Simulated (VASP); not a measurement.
# Co: relaxation of cell and atoms with BLYP

Co:

```
Co
1.0
     2.28685    0.00000    0.00000
     0.00000    2.28685    0.00000
     0.00000    0.00000    2.28685
Co
1
Direct
  0.00000 0.00000 0.00000
```

```
Program                : VASP 6.6.1
Task                   : relaxation of cell and atoms
Functional             : BLYP
Potentials or basis    : VASP PAW PBE potentials, release 64 (Co)
Cutoff                 : 600 eV
k mesh                 : 14 × 14 × 14
Occupations            : fermi-dirac, width 0.1 eV
Spin                   : no spin polarisation
Dipole correction      : no
Further INCAR settings : ALGO = Normal; EDIFF = 1e-06; IBRION = 2; EDIFFG = -0.01; NSW = 80; ISIF = 3
```

```
Relaxed volume                         : 12.47 Å³/atom
Relaxed cell                           : a = 2.319 Å, b = 2.319 Å, c = 2.319 Å, α = 90.00°, β = 90.00°, γ = 90.00°
Space group after relaxing (to 0.05 Å) : Pm-3m (No. 221)
Energy gained by relaxing              : 10.8 meV/atom
Ionic steps                            : 3
Pressure after relaxing                : 0.0 GPa
```

Step by step:
```
step  energy change (eV)  largest force (eV/Å)  pressure (GPa)  volume (Å³)
   1              0.0000                0.0000            7.16        11.96
   2             -0.0036                0.0000           -5.06        12.91
   3             -0.0108                0.0000           -0.03        12.47
```

Final structure:
```xyz
1
Lattice="2.3187 0.0000 0.0000 0.0000 2.3187 0.0000 0.0000 0.0000 2.3187" Properties=species:S:1:pos:R:3 pbc="T T T"
Co    0.0000    0.0000    0.0000
```

Levels at points of the mesh, in eV from the Fermi level:
```tsv
k point	band 1	band 2	band 3	band 4	band 5	band 6	band 7	band 8
(0.00, 0.00, 0.00)	-7.77	-3.37	-3.37	0.44	0.44	0.44	19.76	19.76
(0.50, 0.00, 0.00)	-3.68	-2.87	-0.80	-0.80	-0.76	0.55	4.60	24.23
(0.50, 0.50, 0.00)	-4.06	-2.47	-0.54	-0.54	1.30	5.55	5.55	12.12
(0.50, 0.50, 0.50)	-3.01	-3.01	-3.01	1.37	1.37	12.31	12.31	12.31
```

Run time: 29 s on 1 thread of Intel(R) Xeon(R) Platinum 8559C (Emerald Rapids), on a shared host, peak memory 0.13 GiB.

Caveat: the PAW data sets were made with another functional, which shifts forces and pressure a little; the run has no spin polarisation. Spin polarisation is off, so any magnetic state and its effect on volume and gap are missing.
